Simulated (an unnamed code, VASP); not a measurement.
## Na4TiO3: VASP beside the unnamed code

```
CELL_PARAMETERS angstrom
2.81172 -2.77650 0.00000
2.81172 2.77650 0.00000
-0.91358 0.00000 8.04217
ATOMIC_POSITIONS crystal
Na 0.03365 0.32864 0.89898
Na 0.67136 0.96635 0.10102
Na 0.49072 0.60760 0.69593
Na 0.39240 0.50928 0.30407
Ti 0.95360 0.04640 0.50000
O 0.96416 0.54617 0.53098
O 0.45383 0.03584 0.46902
O 0.53989 0.46011 0.00000
```

Change from the starting cell: the structure that the rattled cell fell into.

Alike in both runs: task single point; functional PBE; k mesh 4 × 4 × 2; occupations gaussian, width 0.1 eV; collinear spin.

```csv
,VASP,unnamed code
version,VASP 6.6.1,unnamed code
potentials or method,"VASP PAW PBE potentials, release 64 (Na_pv, Ti_sv, O)","scalar-relativistic, plane waves, PAW"
plane-wave cutoff (eV),600,420
valence electrons in the cell,58,66
```

```csv
,VASP,unnamed code,unnamed code less VASP
gap on the k mesh at the Fermi level (eV),none,none,-
pressure (GPa),0.1,0.0,-0.10
"traceless stress, the component that is largest in VASP (GPa)",-0.08,-0.10,-0.021
rms of the force components (eV/Å),0.007,0.006,-0.0013
net moment per atom (μB),0.00,0.00,0.000
```

Atom by atom the forces differ by 0.008 eV/Å (rms over components). A gap of «none» marks a metal or a gap that the smearing closes. The functional is the same, so the differences come from potentials, cutoffs and numerics. VASP's potentials hold 58 valence electrons a cell and the unnamed code's 66, so a difference there can come from the potentials and not from the codes. The unnamed code's warnings: seeded moment not kept.

The k mesh is coarse, so the values compare programs but aren't converged.

How long it took:

- unnamed code: 25 s of wall time on 1 thread of an Intel Xeon at 2.7 GHz, started by `dft run input.yaml --threads 1 --pin off --max-ram 2560MiB --backend cpu --events-out ev --progress --plain --runs-dir out`.

Each time is that of a single run on a shared host, so it is rough. A time includes anything else that the run computed. The unnamed code was a development build.
